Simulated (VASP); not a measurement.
# PrHRh3 in VASP: further runs

PrHRh3 is run at these levels: PBE; tasks: single point.

All numbers are computed with VASP 6.6.1; they aren't measurements. Logs are shortened: lines on timing, memory, paths and dates and some standing lists are left out, and cuts for length are marked.

### 1 The cell of the first run

The typed cell holds 5 atoms: a = 4.167 Å, b = 4.167 Å, c = 4.167 Å, α = 90.02°, β = 90.02°, γ = 90.02°.

The cell was built from a structure type or drawn by symmetry, and may not be a known phase.

### 2 Single point, PBE

File INCAR:

```
SYSTEM = PrHRh3
  PREC = Accurate
  ENCUT = 500
  EDIFF = 1E-6
  ISMEAR = 0
  SIGMA = 0.2
  LREAL = .False.
  LASPH = .True.
  NELM = 200
  ALGO = Normal
  ISIF = 2
  LWAVE = .False.
  LCHARG = .False.
  GGA = PE
  NBANDS = 36
  GGA_COMPAT = .False.
  LMAXMIX = 6
```

File KPOINTS:

```
Automatic mesh
0
Gamma
  4 4 4
  0 0 0
```

File POSCAR:

```
PrHRh3
1.0
    2.9469069490      1.7013975181      2.4047150663
   -2.9469069490      1.7013975181      2.4047150663
    0.0000000000     -3.4027950428      2.4047150616
Pr H Rh
1 1 3
Direct
    0.0000000000      0.0000000000      0.0000000000
    0.5000000000      0.5000000000      0.5000000000
    0.5000000000      0.0000000000      0.5000000000
    0.5000000000      0.5000000000      0.0000000000
    0.0000000000      0.5000000000      0.5000000000
```

Potentials or basis: VASP PAW PBE potentials, release 64 (Pr_3, H, Rh_pv), 4f in core.

Run with:

```
cat potpaw_PBE.64/Pr_3/POTCAR potpaw_PBE.64/H/POTCAR potpaw_PBE.64/Rh_pv/POTCAR > POTCAR
mpirun -np 1 vasp_std > vasp.out
```

OUTCAR:

```text
SYSTEM = PrHRh3
   PREC = Accurate
   ENCUT = 500
   EDIFF = 1E-6
   ISMEAR = 0
   LREAL = .False.
   LASPH = .True.
   NELM = 200
   ISIF = 2
   GGA = PE

 ion  position               nearest neighbor table
   1  0.000  0.000  0.000-   3 2.95   5 2.95   5 2.95   3 2.95   4 2.95   4 2.95   4 2.95   4 2.95
                             3 2.95   3 2.95   5 2.95   5 2.95
   2  0.500  0.500  0.500-   3 2.08   5 2.08   3 2.08   5 2.08   4 2.08   4 2.08
   3  0.500  0.000  0.500-   2 2.08   2 2.08   4 2.95   1 2.95   4 2.95   1 2.95   5 2.95   5 2.95
                             5 2.95   5 2.95   1 2.95   4 2.95   4 2.95   1 2.95
   4  0.500  0.500  0.000-   2 2.08   2 2.08   5 2.95   3 2.95   3 2.95   5 2.95   1 2.95   1 2.95
                             1 2.95   1 2.95   3 2.95   5 2.95   3 2.95   5 2.95
   5  0.000  0.500  0.500-   2 2.08   2 2.08   4 2.95   1 2.95   1 2.95   4 2.95   3 2.95   3 2.95
                             3 2.95   3 2.95   1 2.95   4 2.95   4 2.95   1 2.95

  LATTYP: Found a trigonal (rhomboedric) cell.
 ALAT       =     4.1667335685
 COS(alpha) =    -0.0003946914

  Lattice vectors:

 A1 = (   2.9469069490,   1.7013975181,   2.4047150663)
 A2 = (  -2.9469069490,   1.7013975181,   2.4047150663)
 A3 = (   0.0000000000,  -3.4027950428,   2.4047150616)

Analysis of symmetry for initial positions (statically):
=====================================================================
 Subroutine PRICEL returns:
 Original cell was already a primitive cell.

 Routine SETGRP: Setting up the symmetry group for a
 trigonal (rhombohedral) supercell.

 Subroutine GETGRP returns: Found 12 space group operations
 (whereof 12 operations were pure point group operations)
 out of a pool of 12 trial point group operations.

The static configuration has the point symmetry D_3d.

Analysis of symmetry for dynamics (positions and initial velocities):
=====================================================================
 Subroutine PRICEL returns:
 Original cell was already a primitive cell.

 Routine SETGRP: Setting up the symmetry group for a
 trigonal (rhombohedral) supercell.

 Subroutine GETGRP returns: Found 12 space group operations
 (whereof 12 operations were pure point group operations)
 out of a pool of 12 trial point group operations.

The dynamic configuration has the point symmetry D_3d.

 Subroutine INISYM returns: Found 12 space group operations
 (whereof 12 operations are pure point group operations),
 and found     1 'primitive' translations

----------------------------------------------------------------------------------------

                                     Primitive cell

  volume of cell :      72.3414

  direct lattice vectors                    reciprocal lattice vectors
     2.946906949  1.701397518  2.404715066     0.169669422  0.097958687  0.138616561
    -2.946906949  1.701397518  2.404715066    -0.169669422  0.097958687  0.138616561
     0.000000000 -3.402795043  2.404715062     0.000000000 -0.195917374  0.138616561

  length of vectors
     4.166733568  4.166733568  4.166733568     0.239996184  0.239996184  0.239996184

  position of ions in fractional coordinates (direct lattice)
     0.000000000  0.000000000  0.000000000
     0.500000000  0.500000000  0.500000000
     0.500000000  1.000000000  0.500000000
     0.500000000  0.500000000  1.000000000
     1.000000000  0.500000000  0.500000000

  ion indices of the primitive-cell ions
   primitive index   ion index
                 1           1
                 2           2
                 3           3
                 4           4
                 5           5

----------------------------------------------------------------------------------------

 KPOINTS: Automatic mesh

Automatic generation of k-mesh.
 Grid dimensions read from file:
 generate k-points for:    4    4    4

 Generating k-lattice:

  Cartesian coordinates                     Fractional coordinates (reciprocal lattice)
     0.042417356  0.024489672  0.034654140     0.250000000 -0.000000000 -0.000000000
    -0.042417356  0.024489672  0.034654140    -0.000000000  0.250000000 -0.000000000
     0.000000000 -0.048979343  0.034654140    -0.000000000 -0.000000000  0.250000000

  Length of vectors
     0.059999046  0.059999046  0.059999046

  Shift w.r.t. Gamma in fractional coordinates (k-lattice)
     0.000000000  0.000000000  0.000000000

 Subroutine IBZKPT returns following result:
 ===========================================

 Found     13 irreducible k-points:

 Following reciprocal coordinates:
            Coordinates               Weight
  0.000000  0.000000  0.000000      1.000000
  0.250000 -0.000000  0.000000      6.000000
  0.500000 -0.000000  0.000000      3.000000
  0.250000  0.250000  0.000000      6.000000
  0.500000  0.250000 -0.000000     12.000000
 -0.250000  0.250000  0.000000      6.000000
  0.500000  0.500000  0.000000      3.000000
  0.250000  0.250000  0.250000      2.000000
  0.500000  0.250000  0.250000      6.000000
 -0.250000  0.250000  0.250000      6.000000
  0.500000  0.500000  0.250000      6.000000
 -0.250000  0.500000  0.250000      6.000000
  0.500000  0.500000  0.500000      1.000000
   k-points           NKPTS =     13   k-points in BZ     NKDIM =     13   number of bands    NBANDS=     36
   number of dos      NEDOS =    301   number of ions     NIONS =      5
   total plane-waves  NPLWV =  27000
   dimension x,y,z NGX =    30 NGY =   30 NGZ =   30
   dimension x,y,z NGXF=    60 NGYF=   60 NGZF=   60
   ions per type =               1   1   3
   NGX,Y,Z   is equivalent  to a cutoff of  11.97, 11.97, 11.97 a.u.
   NGXF,Y,Z  is equivalent  to a cutoff of  23.94, 23.94, 23.94 a.u.
 SYSTEM =  PrHRh3
   PREC   = accura    normal or accurate (medium, high low for compatibility)
   ISTART =      0    job   : 0-new  1-cont  2-samecut
   ICHARG =      2    charge: 1-file 2-atom 10-const
   ISPIN  =      1    spin polarized calculation?
   LNONCOLLINEAR =      F non collinear calculations
   LSORBIT =      F    spin-orbit coupling
   LASPH  =      T    aspherical Exc in radial PAW
   ENCUT  =  500.0 eV  36.75 Ry    6.06 a.u.   7.60  7.60  7.60*2*pi/ulx,y,z
   NELM   =    200;   NELMIN=  2; NELMDL= -5     # of ELM steps
   EDIFF  = 0.1E-05   stopping-criterion for ELM
   LREAL  =      F    real-space projection
   EDIFFG = 0.1E-04   stopping-criterion for IOM
   NSW    =      0    number of steps for IOM
   IBRION =     -1    ionic relax: 0-MD 1-quasi-New 2-CG
   NFREE  =      0    steps in history (QN), initial steepest desc. (CG)
   ISIF   =      2    stress and relaxation
   ISYM   =      2    0-nonsym 1-usesym 2-fastsym
   POTIM  = 0.5000    time-step for ionic-motion
   TEBEG  =    0.0;   TEEND  =   0.0 temperature during run
   PSTRESS=    0.0 pullay stress
   NELECT =      57.0000    total number of electrons
   NUPDOWN=      -1.0000    fix difference up-down
   EMIN   =  10.00;   EMAX   =-10.00  energy-range for DOS
   EFERMI =   0.00;   METHOD = LEGACY
   ISMEAR =     0;   SIGMA  =   0.20  broadening in eV -4-tet -1-fermi 0-gaus
   EFERMI_NEDOS =   21; number of points for ismear=-14 and -15
   IALGO  =     38    algorithm
   IMIX   =      4    mixing-type and parameters
     AMIX     =   0.40;   BMIX     =  1.00
     AMIX_MAG =   1.60;   BMIX_MAG =  1.00
  volume/ion in A,a.u.               =      14.47        97.64
  Fermi-wavevector in a.u.,A,eV,Ry     =   1.512066  2.857390 31.107594  2.286344
  Thomas-Fermi vector in A             =   2.622040
   LORBIT       =      0    0 simple, 1 ext, 2 COOP (PROOUT), +10 PAW based schemes
   GGA     = PE    functional components
   LHFCALC =     F    Hartree Fock is set to
   AEXX    =    0.0000 exact exchange contribution
   IVDW    =     0    specifies the selected vdW correction
   LEPSILON=     F    determine dielectric tensor
   LRPA    =     F    only Hartree local field effects (RPA)
 non-spin polarized calculation
 Gauss-broadening in eV      SIGMA  =   0.20
  energy-cutoff  :      500.00
  volume of cell :       72.34
 maximum number of plane-waves:      1856
   NGX = 15   NGY = 15   NGZ = 15

 number of electron      56.9999974 magnetization

 Free energy of the ion-electron system (eV)
  ---------------------------------------------------
  ext. energy  EPLUGINS =         0.00000000
  ---------------------------------------------------
  free energy    TOTEN  =       -31.56317332 eV

  energy without entropy =      -31.48512546  energy(sigma->0) =      -31.52414939

 E-fermi :   8.1948     XC(G=0): -12.6041

 val. band max:        8.1663448666   @ k =   0.2500  -0.0000   0.0000
 cond. band min:       8.2699282783   @ k =  -0.2500   0.5000   0.2500
 fundamental gap:      0.1035834116
 Fermi energy:         8.1947923305

 k-point     1 :       0.0000    0.0000    0.0000
  band No.  band energies     occupation
      1     -37.6851      2.00000
      2     -37.6851      2.00000
      3     -37.6846      2.00000
      4     -37.4796      2.00000
      5     -37.4796      2.00000
      6     -37.4795      2.00000
[... 28 lines left out ...]
     35      14.8685      0.00000
     36      15.0650      0.00000

 k-point     2 :       0.2500   -0.0000    0.0000
  band No.  band energies     occupation
      1     -37.6730      2.00000
      2     -37.6726      2.00000
      3     -37.6635      2.00000
      4     -37.4853      2.00000
      5     -37.4851      2.00000
      6     -37.4807      2.00000
[... 28 lines left out ...]
     35      14.8670      0.00000
     36      15.2199      0.00000

 k-point     3 :       0.5000   -0.0000    0.0000
  band No.  band energies     occupation
      1     -37.6591      2.00000
      2     -37.6587      2.00000
      3     -37.6329      2.00000
      4     -37.5162      2.00000
      5     -37.4955      2.00000
      6     -37.4950      2.00000
[... 28 lines left out ...]
     35      14.5988      0.00000
     36      14.7028      0.00000
[... 313 lines left out ...]
 k-point    12 :      -0.2500    0.5000    0.2500
  band No.  band energies     occupation
      1     -37.7456      2.00000
      2     -37.5961      2.00000
      3     -37.5758      2.00000
      4     -37.5632      2.00000
      5     -37.5535      2.00000
      6     -37.5238      2.00000
[... 28 lines left out ...]
     35      11.9029      0.00000
     36      14.0112      0.00000

 k-point    13 :       0.5000    0.5000    0.5000
  band No.  band energies     occupation
      1     -37.8041      2.00000
      2     -37.5828      2.00000
      3     -37.5826      2.00000
      4     -37.5826      2.00000
      5     -37.5456      2.00000
      6     -37.5456      2.00000
[... 28 lines left out ...]
     35      11.2625      0.00000
     36      14.5884      0.00000

------------------------ aborting loop because EDIFF is reached ----------------------------------------

  FORCE on cell =-STRESS in cart. coord.  units (eV):
  Direction    XX          YY          ZZ          XY          YZ          ZX
  --------------------------------------------------------------------------------------
  -------------------------------------------------------------------------------------
  Total       -0.0050166     -0.0050166      0.0402325     -0.0000000     -0.0000000      0.0000000
  in kB       -0.1111046     -0.1111046      0.8910477     -0.0000000     -0.0000000      0.0000000
  external PRESSURE =       0.2229462 kB  Pullay stress =       0.0000000 kB

 VOLUME and BASIS-vectors are now :
 -----------------------------------------------------------------------------
  energy-cutoff  :      500.00
  volume of cell :       72.34
      direct lattice vectors                 reciprocal lattice vectors
     2.946906949  1.701397518  2.404715066     0.169669422  0.097958687  0.138616561
    -2.946906949  1.701397518  2.404715066    -0.169669422  0.097958687  0.138616561
     0.000000000 -3.402795043  2.404715062     0.000000000 -0.195917374  0.138616561

 POSITION                                       TOTAL-FORCE (eV/Angst)
 -----------------------------------------------------------------------------------
      0.00000      0.00000      0.00000        -0.000000     -0.000000      0.000000
      0.00000     -0.00000      3.60707        -0.000000     -0.000000      0.000000
      1.47345     -0.85070      2.40472         0.000000      0.000000      0.000000
      0.00000      1.70140      2.40472        -0.000000      0.000000     -0.000000
     -1.47345     -0.85070      2.40472         0.000000     -0.000000     -0.000000
 -----------------------------------------------------------------------------------
    total drift:                               -0.000000      0.000000      0.000000

  FREE ENERGIE OF THE ION-ELECTRON SYSTEM (eV)
  ---------------------------------------------------
  free  energy   TOTEN  =       -31.5631733227 eV

  energy  without entropy=      -31.4851254550  energy(sigma->0) =      -31.52414939
```

Run time: 13 s. Hardware: 1 thread of Intel Xeon 6975P-C (Granite Rapids), shared host; peak memory 0.18 GiB.

What came out:

```
Free energy            : -31.5632 eV
Pressure               : 0.0 GPa
Band gap on the k mesh : zero (an odd number of electrons rules out a gap without spin polarisation)
```

Caveat: the k points lie up to 0.38 Å⁻¹ apart, too coarse for converged energies and pressures of a metal; spin-orbit coupling is left out, which moves the levels of the heavy elements; the 4f electrons are frozen in the core, so they carry no moment and show no levels.

### 3 Single point, PBE

File INCAR:

```
SYSTEM = PrHRh3
ALGO     = Normal         ! electronic algorithm
EDIFF    = 1E-6           ! SCF threshold, eV
ENCUT    = 500            ! plane-wave cutoff, eV
GGA      = PE             ! functional
GGA_COMPAT= .FALSE.      
ISIF     = 2              ! what is computed and relaxed
ISMEAR   = 0              ! smearing method
LASPH    = .TRUE.         ! aspherical terms in the spheres
LCHARG   = .TRUE.         ! write CHGCAR
LELF     = .TRUE.         ! ELF
LMAXMIX  = 6              ! l up to which the mixer works
LREAL    = .FALSE.        ! projectors in reciprocal space
LVHAR    = .TRUE.       
LWAVE    = .FALSE.        ! write WAVECAR
NBANDS   = 36             ! bands
NELM     = 200            ! most SCF steps
PREC     = Accurate       ! precision mode
SIGMA    = 0.2            ! smearing width, eV
```

File KPOINTS:

```
k-points
0
G
  4 4 4
  0 0 0
```

File POSCAR:

```
PrHRh3
1.0
    4.1630232957      0.0000000000      0.0000000000
    0.0000000000      4.1630232957      0.0000000000
    0.0000000000      0.0000000000      4.1680536339
Pr H Rh
1 1 3
Direct
    0.5000000000      0.5000000000      0.5000000000
    0.0000000000      0.0000000000      0.0000000000
    0.0000000000      0.0000000000      0.5000000000
    0.5000000000      0.0000000000      0.0000000000
    0.0000000000      0.5000000000      0.0000000000
```

Potentials or basis: VASP PAW PBE potentials, release 64 (Pr_3, H, Rh_pv), 4f in core.

Run with:

```
cat potpaw_PBE.64/Pr_3/POTCAR potpaw_PBE.64/H/POTCAR potpaw_PBE.64/Rh_pv/POTCAR > POTCAR
mpirun -np 1 vasp_std > vasp.out
```

Wall time 18 s (1 thread of Intel Xeon 6975P-C (Granite Rapids), shared host); peak memory 0.19 GiB.

The run converged. Its results:

* Free energy: -31.5630 eV
* Pressure: 0.2 GPa
* Band gap on the k mesh: zero (an odd number of electrons rules out a gap without spin polarisation)

Stress tensor (GPa, compression positive):
```
0.28 0.00 0.00
0.00 0.28 0.00
0.00 0.00 0.16
```

Levels at points of the mesh, in eV from the Fermi level:
```csv
k point,band 26,band 27,band 28,band 29,band 30,band 31
"(0.00, 0.00, 0.00)",0.40,0.66,0.66,0.67,3.57,3.58
"(0.50, 0.00, 0.00)",-0.89,-0.89,-0.84,-0.27,0.67,2.34
"(0.50, 0.50, 0.00)",-1.32,-1.32,-0.82,-0.73,-0.55,2.74
"(0.00, 0.00, 0.50)",-0.88,-0.88,-0.85,-0.27,0.67,2.35
"(0.50, 0.00, 0.50)",-1.32,-1.31,-0.82,-0.74,-0.55,2.72
"(0.50, 0.50, 0.50)",-1.28,0.40,0.40,0.40,3.02,3.02
```

Caveat: the k points lie up to 0.38 Å⁻¹ apart, too coarse for converged energies and pressures of a metal; spin-orbit coupling is left out, which moves the levels of the heavy elements; the 4f electrons are frozen in the core, so they carry no moment and show no levels.
